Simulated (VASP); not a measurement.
Input of a VASP 6.6.1 run:

File INCAR:

```
SYSTEM = RaSe
PREC     = Accurate       ! precision mode
ENCUT    = 500            ! plane-wave cutoff, eV
EDIFF    = 1E-6           ! SCF threshold, eV
ISMEAR   = -1             ! smearing method
SIGMA    = 0.025          ! smearing width, eV
LREAL    = .FALSE.        ! projectors in reciprocal space
LASPH    = .TRUE.         ! aspherical terms in the spheres
NELM     = 120            ! most SCF steps
ALGO     = Normal         ! electronic algorithm
ISIF     = 2              ! what is computed and relaxed
LWAVE    = .FALSE.        ! write WAVECAR
LCHARG   = .FALSE.        ! write CHGCAR
GGA      = PS             ! functional
NBANDS   = 15             ! bands
GGA_COMPAT= .FALSE.
```

File KPOINTS:

```
Automatic mesh
0
G
  6 6 6
  0 0 0
```

Contents of POSCAR:

```
RaSe
1.0
    0.0000000000      3.7070114658      3.7070114658
    3.7070114658      0.0000000000      3.7070114658
    3.7070114658      3.7070114658      0.0000000000
Ra Se
1 1
Direct
    0.0000000000      0.0000000000      0.0000000000
    0.2500000000      0.2500000000      0.2500000000
```

Potentials or basis: VASP PAW PBE potentials, release 64 (Ra_sv, Se).

Command:

```bash
$ cat potpaw_PBE.64/Ra_sv/POTCAR potpaw_PBE.64/Se/POTCAR > POTCAR
$ mpirun -np 1 vasp_std > vasp.out
```

Question: Estimate the band gap on the k mesh.

Answer: 1.91 eV (least direct gap 2.61 eV).

Question: Estimate the pressure.

Answer: 0.0 GPa.

Caveat: the PAW data sets were made with another functional, which shifts forces and pressure a little; spin-orbit coupling is left out, which moves the levels of the heavy elements. A k mesh can miss the band edges.

Run time: the PBEsol single point behind this (2 atoms in its input) took 45 s of wall time on one MPI rank of AMD EPYC 7R43 (Zen 3). The host was shared with other jobs, which can slow a run.
